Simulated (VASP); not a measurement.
# SiF2 in VASP: a series of runs

SiF2 is run at these levels: PBEsol; tasks: single point, relaxation of the atoms.

Program: VASP 6.6.1. These are calculated values, not measurements. Logs are shortened: lines on timing, memory, paths and dates and some standing lists are left out, and cuts for length are marked.

**1. The cell of the first run**

The cell holds a molecule in a box, 3 atoms: a = 15.000 Å, b = 15.500 Å, c = 16.000 Å, α = 90.00°, β = 90.00°, γ = 90.00°.

**2. Single point, PBEsol**

The input, INCAR:

```
SYSTEM = SiF2
PREC = Accurate
ENCUT = 520
EDIFF = 1E-6
ISMEAR = 0
SIGMA = 0.005
LREAL = .False.
LASPH = .True.
NELM = 120
ALGO = Normal
ISIF = 2
LWAVE = .False.
LCHARG = .False.
GGA = PS
ISYM = 0
NBANDS = 16
GGA_COMPAT = .False.
NELMDL = -8
```

The input, KPOINTS:

```
regular mesh
0
Gamma
  1 1 1
  0 0 0
```

The input, POSCAR:

```
SiF2
1.0
   15.0000000000      0.0000000000      0.0000000000
    0.0000000000     15.5000000000      0.0000000000
    0.0000000000      0.0000000000     16.0000000000
Si F
1 2
Direct
    0.4994318256      0.4993817044      0.4573446565
    0.5830556975      0.5013688778      0.5203444566
    0.4175124769      0.4992494177      0.5223108869
```

Potentials or basis: VASP PAW PBE potentials, release 64 (Si, F).

On the command line:

```console
> cat potpaw_PBE.64/Si/POTCAR potpaw_PBE.64/F/POTCAR > POTCAR
> mpirun -np 1 vasp_gam > vasp.out
```

OUTCAR:

```text
SYSTEM = SiF2
   PREC = Accurate
   ENCUT = 520
   EDIFF = 1E-6
   ISMEAR = 0
   LREAL = .False.
   LASPH = .True.
   NELM = 120
   ISIF = 2
   GGA = PS
   ISYM = 0
   NELMDL = -8

 ion  position               nearest neighbor table
   1  0.499  0.499  0.457-   3 1.61   2 1.61
   2  0.583  0.501  0.520-   1 1.61
   3  0.418  0.499  0.522-   1 1.61

IMPORTANT INFORMATION: All symmetrisations will be switched off!
NOSYMM: (Re-)initialisation of all symmetry stuff for point group C_1.

----------------------------------------------------------------------------------------

                                     Primitive cell

  volume of cell :    3720.0000

  direct lattice vectors                    reciprocal lattice vectors
    15.000000000  0.000000000  0.000000000     0.066666667  0.000000000  0.000000000
     0.000000000 15.500000000  0.000000000     0.000000000  0.064516129  0.000000000
     0.000000000  0.000000000 16.000000000     0.000000000  0.000000000  0.062500000

  length of vectors
    15.000000000 15.500000000 16.000000000     0.066666667  0.064516129  0.062500000

  position of ions in fractional coordinates (direct lattice)
     0.499431826  0.499381704  0.457344656
     0.583055698  0.501368878  0.520344457
     0.417512477  0.499249418  0.522310887

  ion indices of the primitive-cell ions
   primitive index   ion index
                 1           1
                 2           2
                 3           3

----------------------------------------------------------------------------------------

 KPOINTS: regular mesh

Automatic generation of k-mesh.
 Grid dimensions read from file:
 generate k-points for:    1    1    1

 Generating k-lattice:

  Cartesian coordinates                     Fractional coordinates (reciprocal lattice)
     0.066666667  0.000000000  0.000000000     1.000000000  0.000000000  0.000000000
     0.000000000  0.064516129  0.000000000     0.000000000  1.000000000  0.000000000
     0.000000000  0.000000000  0.062500000     0.000000000  0.000000000  1.000000000

  Length of vectors
     0.066666667  0.064516129  0.062500000

  Shift w.r.t. Gamma in fractional coordinates (k-lattice)
     0.000000000  0.000000000  0.000000000

 Subroutine IBZKPT returns following result:
 ===========================================

 Found      1 irreducible k-points:

 Following reciprocal coordinates:
            Coordinates               Weight
  0.000000  0.000000  0.000000      1.000000
   k-points           NKPTS =      1   k-points in BZ     NKDIM =      1   number of bands    NBANDS=     16
   number of dos      NEDOS =    301   number of ions     NIONS =      3
   total plane-waves  NPLWV = ******
   dimension x,y,z NGX =   112 NGY =  120 NGZ =  120
   dimension x,y,z NGXF=   224 NGYF=  240 NGZF=  240
   ions per type =               1   2
   NGX,Y,Z   is equivalent  to a cutoff of  12.41, 12.87, 12.47 a.u.
   NGXF,Y,Z  is equivalent  to a cutoff of  24.83, 25.74, 24.94 a.u.
 SYSTEM =  SiF2
   PREC   = accura    normal or accurate (medium, high low for compatibility)
   ISTART =      0    job   : 0-new  1-cont  2-samecut
   ICHARG =      2    charge: 1-file 2-atom 10-const
   ISPIN  =      1    spin polarized calculation?
   LNONCOLLINEAR =      F non collinear calculations
   LSORBIT =      F    spin-orbit coupling
   LASPH  =      T    aspherical Exc in radial PAW
   ENCUT  =  520.0 eV  38.22 Ry    6.18 a.u.  27.89 28.82 29.75*2*pi/ulx,y,z
   NELM   =    120;   NELMIN=  2; NELMDL= -8     # of ELM steps
   EDIFF  = 0.1E-05   stopping-criterion for ELM
   LREAL  =      F    real-space projection
   EDIFFG = 0.1E-04   stopping-criterion for IOM
   NSW    =      0    number of steps for IOM
   IBRION =     -1    ionic relax: 0-MD 1-quasi-New 2-CG
   NFREE  =      0    steps in history (QN), initial steepest desc. (CG)
   ISIF   =      2    stress and relaxation
   ISYM   =      0    0-nonsym 1-usesym 2-fastsym
   POTIM  = 0.5000    time-step for ionic-motion
   TEBEG  =    0.0;   TEEND  =   0.0 temperature during run
   PSTRESS=    0.0 pullay stress
   NELECT =      18.0000    total number of electrons
   NUPDOWN=      -1.0000    fix difference up-down
   EMIN   =  10.00;   EMAX   =-10.00  energy-range for DOS
   EFERMI =   0.00;   METHOD = LEGACY
   ISMEAR =     0;   SIGMA  =   0.01  broadening in eV -4-tet -1-fermi 0-gaus
   EFERMI_NEDOS =   21; number of points for ismear=-14 and -15
   IALGO  =     38    algorithm
   IMIX   =      4    mixing-type and parameters
     AMIX     =   0.40;   BMIX     =  1.00
     AMIX_MAG =   1.60;   BMIX_MAG =  1.00
  volume/ion in A,a.u.               =    1240.00      8367.93
  Fermi-wavevector in a.u.,A,eV,Ry     =   0.276897  0.523259  1.043184  0.076672
  Thomas-Fermi vector in A             =   1.122052
   LORBIT       =      0    0 simple, 1 ext, 2 COOP (PROOUT), +10 PAW based schemes
   GGA     = PS    functional components
   LHFCALC =     F    Hartree Fock is set to
   AEXX    =    0.0000 exact exchange contribution
   IVDW    =     0    specifies the selected vdW correction
   LEPSILON=     F    determine dielectric tensor
   LRPA    =     F    only Hartree local field effects (RPA)
 non-spin polarized calculation
 Gauss-broadening in eV      SIGMA  =   0.01
  energy-cutoff  :      520.00
  volume of cell :     3720.00
 maximum number of plane-waves:     50071
 NGX is ok and might be reduce to   112
   NGX = 55   NGY = 57   NGZ = 59

 number of electron      18.0000010 magnetization

 Free energy of the ion-electron system (eV)
  ---------------------------------------------------
  ext. energy  EPLUGINS =         0.00000000
  ---------------------------------------------------
  free energy    TOTEN  =       -15.67752105 eV

  energy without entropy =      -15.67752105  energy(sigma->0) =      -15.67752105

 E-fermi :  -7.0475     XC(G=0):  -0.2736

 val. band max:       -7.1118827955   @ k =   0.0000   0.0000   0.0000
 cond. band min:      -2.9882801092   @ k =   0.0000   0.0000   0.0000
 fundamental gap:      4.1236026863
 Fermi energy:        -7.0475413334

 k-point     1 :       0.0000    0.0000    0.0000
  band No.  band energies     occupation
      1     -30.2028      2.00000
      2     -29.6438      2.00000
      3     -13.7446      2.00000
      4     -11.9980      2.00000
      5     -11.2294      2.00000
      6     -11.2093      2.00000
[... 8 lines left out ...]
     15       0.5540      0.00000
     16       0.6229      0.00000

------------------------ aborting loop because EDIFF is reached ----------------------------------------

  FORCE on cell =-STRESS in cart. coord.  units (eV):
  Direction    XX          YY          ZZ          XY          YZ          ZX
  --------------------------------------------------------------------------------------
  -------------------------------------------------------------------------------------
  Total        0.4318967     -0.0926482      0.2506508      0.0070520      0.0051161     -0.0024047
  in kB        0.1860148     -0.0399029      0.1079535      0.0030372      0.0022035     -0.0010357
  external PRESSURE =       0.0846885 kB  Pullay stress =       0.0000000 kB

 VOLUME and BASIS-vectors are now :
 -----------------------------------------------------------------------------
  energy-cutoff  :      520.00
  volume of cell :     3720.00
      direct lattice vectors                 reciprocal lattice vectors
    15.000000000  0.000000000  0.000000000     0.066666667  0.000000000  0.000000000
     0.000000000 15.500000000  0.000000000     0.000000000  0.064516129  0.000000000
     0.000000000  0.000000000 16.000000000     0.000000000  0.000000000  0.062500000

 POSITION                                       TOTAL-FORCE (eV/Angst)
 -----------------------------------------------------------------------------------
      7.49148      7.74042      7.31751        -0.003929     -0.004683     -0.341827
      8.74584      7.77122      8.32551         0.214951      0.004929      0.166836
      6.26269      7.73837      8.35697        -0.211022     -0.000246      0.174992
 -----------------------------------------------------------------------------------
    total drift:                               -0.000814     -0.000496     -0.000006

  FREE ENERGIE OF THE ION-ELECTRON SYSTEM (eV)
  ---------------------------------------------------
  free  energy   TOTEN  =       -15.6775210500 eV

  energy  without entropy=      -15.6775210500  energy(sigma->0) =      -15.67752105
```

It took 4.4 min on 1 thread of Intel Xeon 8259CL, shared host; peak memory 2.2 GiB.

What came out:

| Quantity | Value |
| --- | --- |
| Free energy | -15.6775 eV |
| Largest force | 0.342 eV/Å |
| Gap between the frontier levels | 4.12 eV |

Forces in eV/Å, atoms in the order of the input:
```
Si  -0.004 -0.005 -0.342
F    0.215  0.005  0.167
F   -0.211  0.000  0.175
```

Levels at points of the mesh, in eV from the valence-band top:
```tsv
k point	band 6	band 7	band 8	band 9	band 10	band 11	band 12	band 13
(0.00, 0.00, 0.00)	-4.10	-3.35	-2.85	0.00	4.12	6.43	6.78	7.08
```

Caveat: the PAW data sets were made with another functional, which shifts forces and pressure a little.

**3. Relaxation of the atoms, PBEsol**

The input, INCAR:

```
PREC = Accurate
ENCUT = 520
EDIFF = 1E-7
ISMEAR = 0
SIGMA = 0.005
LREAL = False
LASPH = True
NELM = 120
ALGO = Normal
ISIF = 2
LWAVE = False
LCHARG = False
GGA = PS
IBRION = 2
NSW = 100
EDIFFG = -0.01
ISYM = 0
GGA_COMPAT = False
NELMIN = 4
NELMDL = -8
```

The input, KPOINTS:

```
regular mesh
0
Gamma
  1 1 1
```

The input, POSCAR:

```
SiF2
1.0
   15.0000000000      0.0000000000      0.0000000000
    0.0000000000     15.5000000000      0.0000000000
    0.0000000000      0.0000000000     16.0000000000
Si F
1 2
Direct
    0.5011452656      0.4994289404      0.4590852744
    0.5821286678      0.5013349585      0.5188195017
    0.4167260666      0.4992361011      0.5220952239
```

Potentials or basis: VASP PAW PBE potentials, release 64 (Si, F).

On the command line:

```console
> cat potpaw_PBE.64/Si/POTCAR potpaw_PBE.64/F/POTCAR > POTCAR
> mpirun -np 1 vasp_gam > vasp.out
```

It took 38 min on 1 thread of Intel Xeon 8259CL, shared host; peak memory 2.2 GiB.

It converged, with:

* Free energy: -15.6799 eV
* Energy gained by relaxing: 29.4 meV/atom
* Ionic steps: 13
* Largest force after relaxing: 0.005 eV/Å
* Gap between the frontier levels: 4.12 eV

Forces on the atoms (eV/Å):
```
Si  -0.005  0.000  0.000
F    0.002  0.000  0.001
F    0.003  0.000 -0.001
```

The path:
| step | energy change (eV) | largest force (eV/Å) | pressure (GPa) |
| --- | --- | --- | --- |
| 1 | 0.0000 | 2.6056 | 0.05 |
| 2 | 0.2200 | 3.0878 | -0.08 |
| 3 | -0.0873 | 0.1651 | 0.00 |
| 4 | -0.0874 | 0.1551 | 0.00 |
| 5 | -0.0874 | 0.1601 | 0.00 |
| 6 | -0.0875 | 0.1832 | -0.01 |
| 7 | -0.0878 | 0.0661 | -0.01 |
| 8 | -0.0880 | 0.0534 | -0.01 |
| 9 | -0.0881 | 0.0752 | -0.01 |
| 10 | -0.0882 | 0.0310 | 0.00 |
| 11 | -0.0882 | 0.0164 | 0.00 |
| 12 | -0.0882 | 0.0158 | 0.00 |
| 13 | -0.0882 | 0.0050 | 0.00 |

Final structure:
```
CELL_PARAMETERS angstrom
15.00000 0.00000 0.00000
0.00000 15.50000 0.00000
0.00000 0.00000 16.00000
ATOMIC_POSITIONS crystal
Si 0.49942 0.49938 0.45707
F 0.58347 0.50137 0.52046
F 0.41711 0.49925 0.52248
```

Levels at points of the mesh, in eV from the valence-band top:
```
           k point  band 5  band 6  band 7  band 8  band 9  band 10  band 11  band 12  band 13
(0.00, 0.00, 0.00)   -4.02   -4.00   -3.26   -2.77    0.00     4.12     6.43     6.81     7.11
```

Caveat: the PAW data sets were made with another functional, which shifts forces and pressure a little.
